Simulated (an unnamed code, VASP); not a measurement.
## Zn4O: VASP beside the unnamed code

File INCAR:

```
SYSTEM = Zn4O
  PREC = Accurate
  ENCUT = 600
  EDIFF = 1E-6
  ISMEAR = 0
  SIGMA = 0.1
  LREAL = .FALSE.
  LASPH = .TRUE.
  NELM = 60
  ALGO = Normal
  ISIF = 3
  LWAVE = .FALSE.
  LCHARG = .FALSE.
  GGA = PE
  IBRION = 2
  NSW = 100
  EDIFFG = -0.01
```

The input KPOINTS:

```
Automatic mesh
0
G
  12 12 4
  0 0 0
```

POSCAR

```
Zn4O
1.0
    3.0008333038      0.0000000000      0.0000000000
   -1.5004166519      2.5987978736      0.0000000000
    0.0000000000      0.0000000000      8.6838241688
Zn O
4 1
Direct
    0.6666666667      0.3333333333      0.8488941950
    0.3333333333      0.6666666667      0.1511058050
    0.3333333333      0.6666666667      0.6145616216
    0.6666666667      0.3333333333      0.3854383784
    0.0000000000      0.0000000000      0.0000000000
```

Input for the unnamed code:

```yaml
crystal:
  lattice:
    - [3.0008333038, 0.0, 0.0]
    - [-1.5004166519, 2.5987978736, 0.0]
    - [0.0, 0.0, 8.6838241688]
  atoms:
    - { symbol: Zn, position: [0.6666666667, 0.3333333333, 0.848894195] }
    - { symbol: Zn, position: [0.3333333333, 0.6666666667, 0.151105805] }
    - { symbol: Zn, position: [0.3333333333, 0.6666666667, 0.6145616216] }
    - { symbol: Zn, position: [0.6666666667, 0.3333333333, 0.3854383784] }
    - { symbol: O, position: [0.0, 0.0, 0.0] }
basis:
  ecutwfc: 420
kpoints:
  mp_grid: { grid: [12, 12, 4] }
hamiltonian:
  xc: pbe
scf:
  occupations: { method: gaussian, width: 0.1 }
output:
  forces: true
  stress: true
  eigenvalues: true
relax:
  adjacent_minimum: "off"
  f_tol: 0.01
  max_steps: 80
  cell: { stress_tol: 0.05 }
```

Alike in both runs: task relaxation of cell and atoms; functional PBE; k mesh 12 × 12 × 4; occupations gaussian, width 0.1 eV; no spin polarisation.

|  | VASP | unnamed code |
| --- | --- | --- |
| version | VASP 6.6.1 | unnamed code |
| potentials or method | VASP PAW PBE potentials, release 64 (Zn, O) | scalar-relativistic, plane waves, PAW |
| plane-wave cutoff (eV) | 600 | 420 |
| valence electrons in the cell | 54 | 54 |

VASP gave:

* gap on the k mesh at the Fermi level, each at its own relaxed structure (eV): none
* relaxed volume (Å³/atom): 13.55
* relaxed length of the cell vector where the two differ most in proportion (Å): 8.842

Problem. What did the unnamed code give for the same quantities?

Solution. gap on the k mesh at the Fermi level, each at its own relaxed structure (eV): none; relaxed volume (Å³/atom): 13.51; relaxed length of the cell vector where the two differ most in proportion (Å): 8.832.

A gap of «none» marks a metal or a gap that the smearing closes.

Cost of the runs:

- unnamed code: 26 s of wall time on 1 thread of an Intel Xeon 6975P-C (Granite Rapids), started by `dft run input.yaml --threads 1 --pin off --max-ram 2560MiB --backend cpu --events-out ev --progress --plain --runs-dir out`.

Each run was timed once on a host shared with other jobs, which can slow it. The unnamed code's time covers its whole relaxation, of 5 steps. The unnamed code was a development build.
